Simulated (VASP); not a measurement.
Wanted: the native input for a VASP 6.6.1 run.

| Property | Result |
| --- | --- |
| Task | relaxation of shape and atoms at fixed volume |
| Functional | PBE |
| Potentials or basis | VASP PAW PBE potentials, release 64 (C) |
| Cutoff | 600 eV |
| k mesh | 24 × 24 × 4 |
| Occupations | gaussian, width 0.1 eV |
| Spin | no spin polarisation |
| Dipole correction | no |
| Further INCAR settings | ALGO = Normal; EDIFF = 1e-07; IBRION = 2; EDIFFG = -0.01; NSW = 50; ISIF = 4 |

The structure of C lies in POSCAR:

```
C
1.0
    2.4975584883      0.0000000000      0.0000000000
   -1.2487792442      2.1629490983      0.0000000000
    0.0000000000      0.0000000000     12.9525806926
C
4
Direct
    0.0000000000      0.0000000000      0.2500000000
    0.0000000000      0.0000000000      0.7500000000
    0.3333333333      0.6666666667      0.2500000000
    0.6666666667      0.3333333333      0.7500000000
```

These files were run (other wordings do the same):

INCAR

```
SYSTEM = C
PREC     = Accurate       ! precision mode
ENCUT    = 600            ! plane-wave cutoff, eV
EDIFF    = 1E-7           ! SCF threshold, eV
ISMEAR   = 0              ! smearing method
SIGMA    = 0.1            ! smearing width, eV
LREAL    = .False.        ! projectors in reciprocal space
LASPH    = .True.         ! aspherical terms in the spheres
NELM     = 120            ! most SCF steps
ALGO     = Normal         ! electronic algorithm
ISIF     = 4              ! what is computed and relaxed
LWAVE    = .False.        ! write WAVECAR
LCHARG   = .False.        ! write CHGCAR
GGA      = PE             ! functional
IBRION   = 2              ! ionic algorithm
NSW      = 50             ! ionic steps
EDIFFG   = -0.01          ! ionic threshold
GGA_COMPAT= .False.      
NELMIN   = 4
```

KPOINTS

```
regular mesh
0
Gamma
  24 24 4
  0 0 0
```

Potentials or basis: VASP PAW PBE potentials, release 64 (C).

The run is started by

```console
$ cat potpaw_PBE.64/C/POTCAR > POTCAR
$ mpirun -np 1 vasp_std > vasp.out
```

Results of the run:

| Property | Result |
| --- | --- |
| Energy gained by relaxing | 9.8 meV/atom |
| Ionic steps | 3 |
| Pressure after relaxing | -0.2 GPa |
| Band gap on the k mesh | zero (filled and empty bands touch) |

Caveat: the relaxation moved the vacuum too, so the length across it says nothing of the material; this functional lacks dispersion, which binds layers or chains, so the pressure and a relaxed spacing across them are unreliable.

Run time: 7.2 min on 1 thread of Oxide Virtual Turin-like Processor, on a shared host, peak memory 0.26 GiB.
